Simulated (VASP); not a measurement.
# CsH (Fm-3m) in VASP: further runs, part 2 of 2

VASP 6.6.1.

### 4 Relaxation of cell and atoms, LDA, target pressure 20 GPa, at which the enthalpy is minimised

This run uses another cell than the first one, of 32.40 Å³/atom.

The input, INCAR:

```
SYSTEM = CsH
PREC = Accurate
ENCUT = 500
EDIFF = 1E-7
ISMEAR = -1
SIGMA = 0.02
LREAL = .FALSE.
LASPH = .TRUE.
NELM = 120
ALGO = Normal
ISIF = 3
LWAVE = .FALSE.
LCHARG = .FALSE.
IBRION = 2
NSW = 80
EDIFFG = -0.01
PSTRESS = 200.0
GGA_COMPAT = .FALSE.
NELMIN = 4
```

The input, KPOINTS:

```
regular mesh
0
G
  6 6 6
  0 0 0
```

The input, POSCAR:

```
CsH
1.0
    0.0000000000      3.1880000000      3.1880000000
    3.1880000000      0.0000000000      3.1880000000
    3.1880000000      3.1880000000      0.0000000000
Cs H
1 1
Direct
    0.0000000000      0.0000000000      0.0000000000
    0.5000000000      0.5000000000      0.5000000000
```

Command:

```bash
cat potpaw_LDA.64/Cs_sv/POTCAR potpaw_LDA.64/H/POTCAR > POTCAR
mpirun -np 1 vasp_std > vasp.out
```

Run time: 34 s. Hardware: 1 thread of Intel Xeon 8481C, shared host; peak memory 0.18 GiB.

Results (log left out):

```yaml
Free_energy: -3.9574 eV
Relaxed_volume: 16.22 Å³/atom
Relaxed_cell: a = 3.580 Å, b = 3.580 Å, c = 3.580 Å, α = 60.00°, β = 60.00°, γ = 60.00°
Space_group_after_relaxing_to_0.1_Å: Fm-3m (No. 225)
Energy_change_on_relaxing_the_run_minimises_the_enthalpy: +467.1 meV/atom
Ionic_steps: 3
Pressure_after_relaxing: 20.0 GPa
Band_gap_on_the_k_mesh: 0.15 eV (least direct gap 0.38 eV)
```

Step by step:
| step | energy change (eV) | largest force (eV/Å) | pressure (GPa) | volume (Å³) |
| --- | --- | --- | --- | --- |
| 1 | 0.0000 | 0.0000 | -1.25 | 64.80 |
| 2 | 0.9556 | 0.0000 | 20.44 | 32.28 |
| 3 | 0.9341 | 0.0000 | 20.05 | 32.45 |

Final structure:
```xyz
2
Lattice="0.0000 2.5316 2.5316 2.5316 0.0000 2.5316 2.5316 2.5316 0.0000" Properties=species:S:1:pos:R:3 pbc="T T T"
Cs    0.0000    0.0000    0.0000
H     2.5316    2.5316    2.5316
```

Levels at points of the mesh, in eV from the valence-band top:
| k point | band 3 | band 4 | band 5 | band 6 | band 7 | band 8 |
| --- | --- | --- | --- | --- | --- | --- |
| (0.00, 0.00, 0.00) | -7.88 | -7.88 | -3.23 | 4.13 | 4.13 | 4.13 |
| (0.50, 0.00, 0.00) | -8.37 | -8.37 | 0.00 | 0.38 | 3.36 | 3.36 |
| (0.50, 0.50, 0.00) | -9.39 | -9.39 | -4.51 | 0.15 | 9.52 | 10.95 |

Caveat: the cell is relaxed towards a set pressure, so the run minimises the enthalpy, not the energy; the volume moved by over 15 % at a fixed basis, so the end points are rough; spin-orbit coupling is left out, which moves the levels of the heavy elements. A k mesh can miss the band edges.

### 5 Relaxation of cell and atoms, LDA, target pressure 5 GPa, at which the enthalpy is minimised

This run uses another cell than the first one, of 32.40 Å³/atom.

The input, INCAR:

```
ALGO = Normal
EDIFF = 1E-7
EDIFFG = -0.01
ENCUT = 500
GGA_COMPAT = F
IBRION = 2
ISIF = 3
ISMEAR = -1
LASPH = T
LCHARG = F
LREAL = F
LWAVE = F
NELM = 120
NELMIN = 4
NSW = 80
PREC = Accurate
PSTRESS = 50.0
SIGMA = 0.02
```

The input, KPOINTS:

```
k-points
0
Gamma
  6 6 6
```

POSCAR is that of step 4.

Command:

```bash
cat potpaw_LDA.64/Cs_sv/POTCAR potpaw_LDA.64/H/POTCAR > POTCAR
mpirun -np 1 vasp_std > vasp.out
```

Run time: 52 s. Hardware: 1 thread of Intel Xeon 8481C, shared host; peak memory 0.18 GiB.

The run converged. Its results:

| Property | Result |
| --- | --- |
| Free energy | -4.7626 eV |
| Relaxed volume | 22.13 Å³/atom |
| Relaxed cell | a = 3.970 Å, b = 3.970 Å, c = 3.970 Å, α = 60.00°, β = 60.00°, γ = 60.00° |
| Space group after relaxing (to 0.1 Å) | Fm-3m (No. 225) |
| Energy change on relaxing (the run minimises the enthalpy) | +64.5 meV/atom |
| Ionic steps | 5 |
| Pressure after relaxing | 5.0 GPa |
| Band gap on the k mesh | 1.17 eV |

Step by step:
```csv
step,energy change (eV),largest force (eV/Å),pressure (GPa),volume (Å³)
1,0.0000,0.0000,-1.25,64.80
2,-0.0251,0.0000,0.84,53.66
3,0.0687,0.0000,3.65,46.50
4,0.1406,0.0000,5.21,43.89
5,0.1289,0.0000,4.96,44.25
```

Final structure:
```
Cs H
1.0
     0.00000    2.80740    2.80740
     2.80740    0.00000    2.80740
     2.80740    2.80740    0.00000
Cs H
1 1
Cartesian
  0.0000 0.0000 0.0000
  2.8074 2.8074 2.8074
```

Levels at points of the mesh, in eV from the valence-band top:
| k point | band 1 | band 2 | band 3 | band 4 | band 5 | band 6 | band 7 | band 8 | band 9 |
| --- | --- | --- | --- | --- | --- | --- | --- | --- | --- |
| (0.00, 0.00, 0.00) | -22.14 | -7.87 | -7.87 | -7.87 | -2.77 | 4.65 | 4.65 | 4.65 | 7.00 |
| (0.50, 0.00, 0.00) | -21.80 | -10.20 | -8.12 | -8.12 | 0.00 | 1.17 | 4.06 | 4.06 | 8.15 |
| (0.50, 0.50, 0.00) | -21.70 | -9.82 | -8.62 | -8.62 | -2.73 | 1.64 | 7.09 | 9.64 | 9.73 |

Caveat: the cell is relaxed towards a set pressure, so the run minimises the enthalpy, not the energy; the volume moved by over 15 % at a fixed basis, so the end points are rough; spin-orbit coupling is left out, which moves the levels of the heavy elements.

### 6 Relaxation of cell and atoms, LDA, target pressure 10 GPa, at which the enthalpy is minimised

This run uses another cell than the first one, of 32.40 Å³/atom.

INCAR: that of step 5 with these lines changed.

```diff
@@ -4,2 +4,3 @@
 ENCUT = 500
+GGA = CA
 GGA_COMPAT = F
@@ -16,3 +17,3 @@
 PREC = Accurate
-PSTRESS = 50.0
+PSTRESS = 100.0
 SIGMA = 0.02
```

KPOINTS is that of step 5.

POSCAR is that of step 5.

Potentials or basis: VASP PAW LDA potentials, release 64 (Cs_sv, H).

Command:

```bash
cat potpaw_LDA.64/Cs_sv/POTCAR potpaw_LDA.64/H/POTCAR > POTCAR
mpirun -np 1 vasp_std > vasp.out
```

It took 82 s on 1 thread of Intel Xeon 8481C, shared host; peak memory 0.18 GiB.

The run converged. Its results:

| Quantity | Value |
| --- | --- |
| Free energy | -4.4981 eV |
| Relaxed volume | 19.21 Å³/atom |
| Relaxed cell | a = 3.788 Å, b = 3.788 Å, c = 3.788 Å, α = 60.00°, β = 60.00°, γ = 60.00° |
| Space group after relaxing (to 0.1 Å) | Fm-3m (No. 225) |
| Energy change on relaxing (the run minimises the enthalpy) | +196.7 meV/atom |
| Ionic steps | 18 |
| Pressure after relaxing | 10.1 GPa |
| Band gap on the k mesh | 0.80 eV |

The path:
| step | energy change (eV) | largest force (eV/Å) | pressure (GPa) | volume (Å³) |
| --- | --- | --- | --- | --- |
| 1 | 0.0000 | 0.0000 | -1.25 | 64.80 |
| 2 | 0.0875 | 0.0000 | 4.08 | 45.73 |
| 3 | 0.3049 | 0.0000 | 8.42 | 39.97 |
| 4 | 0.4003 | 0.0000 | 10.20 | 38.32 |
| 5 | 0.3729 | 0.0000 | 9.69 | 38.76 |
| 6 | 0.3731 | 0.0000 | 9.70 | 38.76 |
| 7 | 0.3738 | 0.0000 | 9.71 | 38.75 |
| 8 | 0.3738 | 0.0000 | 9.71 | 38.75 |
| 9 | 0.3738 | 0.0000 | 9.71 | 38.75 |
| 10 | 0.3739 | 0.0000 | 9.71 | 38.75 |
| 11 | 0.3740 | 0.0000 | 9.71 | 38.74 |
| 12 | 0.3741 | 0.0000 | 9.72 | 38.74 |
| 13 | 0.3744 | 0.0000 | 9.72 | 38.74 |
| 14 | 0.3750 | 0.0000 | 9.73 | 38.73 |
| 15 | 0.3762 | 0.0000 | 9.76 | 38.71 |
| 16 | 0.3787 | 0.0000 | 9.80 | 38.67 |
| 17 | 0.3836 | 0.0000 | 9.89 | 38.59 |
| 18 | 0.3935 | 0.0000 | 10.08 | 38.43 |

Final structure:
```
CELL_PARAMETERS angstrom
0.00000 2.67840 2.67840
2.67840 0.00000 2.67840
2.67840 2.67840 0.00000
ATOMIC_POSITIONS crystal
Cs 0.00000 0.00000 0.00000
H 0.50000 0.50000 0.50000
```

Levels at points of the mesh, in eV from the valence-band top:
| k point | band 2 | band 3 | band 4 | band 5 | band 6 | band 7 | band 8 | band 9 |
| --- | --- | --- | --- | --- | --- | --- | --- | --- |
| (0.00, 0.00, 0.00) | -7.90 | -7.90 | -7.90 | -3.05 | 4.42 | 4.42 | 4.42 | 7.55 |
| (0.50, 0.00, 0.00) | -11.08 | -8.25 | -8.25 | 0.00 | 0.80 | 3.76 | 3.76 | 8.64 |
| (0.50, 0.50, 0.00) | -10.57 | -8.95 | -8.95 | -3.49 | 1.00 | 8.05 | 10.15 | 10.33 |

Caveat: the cell is relaxed towards a set pressure, so the run minimises the enthalpy, not the energy; the volume moved by over 15 % at a fixed basis, so the end points are rough; spin-orbit coupling is left out, which moves the levels of the heavy elements.

### 7 Overview

| task | cell | gap on the mesh (eV) | pressure (GPa) |
| --- | --- | --- | --- |
| single point | a = 4.314 Å, angles 60.0°, 2 atoms | 1.73 | 0.0 |
| single point | a = 3.953 Å, angles 60.0°, 2 atoms | 1.14 | 5.3 |
| relaxation of cell and atoms | relaxed to 20 GPa from a = 4.509 Å, angles 60.0°, 2 atoms | 0.15 | 20.0 |
| relaxation of cell and atoms | relaxed to 5 GPa from a = 4.509 Å, angles 60.0°, 2 atoms | 1.17 | 5.0 |
| relaxation of cell and atoms | relaxed to 10 GPa from a = 4.509 Å, angles 60.0°, 2 atoms | 0.80 | 10.1 |

Alike in all rows: level LDA; potentials or basis VASP PAW LDA potentials, release 64 (Cs_sv, H); no spin polarisation; k mesh 6 × 6 × 6; cutoff (eV) 500; smearing fermi-dirac 0.02 eV.

Caveats: spin-orbit coupling is left out, which moves the levels of the heavy elements; the cell is relaxed towards a set pressure, so the run minimises the enthalpy, not the energy (at least some runs); the volume moved by over 15 % at a fixed basis, so the end points are rough (at least some runs); the cell stands under pressure (at least some runs).

Absolute energies hang on the potentials; compare differences alone.
